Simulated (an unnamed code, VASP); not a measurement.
## One calculation of Sn, two programs

```
Sn
1.0
    -2.97733    2.97901    1.60309
     2.97901   -2.97733    1.60309
     2.97707    2.97707   -1.60002
Sn
2
Direct
  0.00002 0.99998 0.00000
  0.74998 0.25002 0.50000
```

Alike in both runs: task single point; functional PBE; k mesh 11 × 11 × 8; no spin polarisation.

|  | VASP | unnamed code |
| --- | --- | --- |
| version | VASP 6.6.1 | unnamed code |
| potentials or method | VASP PAW PBE potentials, release 64 (Sn_d) | plane waves (420 eV) with PAW, scalar-relativistic |
| plane-wave cutoff (eV) | 520 | 420 |
| occupations | methfessel-paxton of order 1, width 0.1 eV | cold, width 0.1 eV |
| valence electrons in the cell | 28 | 28 |

```tsv
	VASP	unnamed code	unnamed code less VASP
pressure (GPa)	-0.1	-0.1	+0.03
traceless stress, the component that is largest in VASP (GPa)	-0.12	-0.16	-0.047
```

Cost of the runs:

- unnamed code: 18 s of wall time on 1 thread of an Intel Xeon Platinum 8259CL (Skylake/Cascade Lake), started by `dft run input.yaml --threads 1 --pin off --max-ram 3584MiB --backend cpu --events-out ev --progress --plain --runs-dir out`.

Each time is that of a single run on a shared host, so it is rough. A time includes anything else that the run computed. The unnamed code was a development build. These times show the scale of the cost.
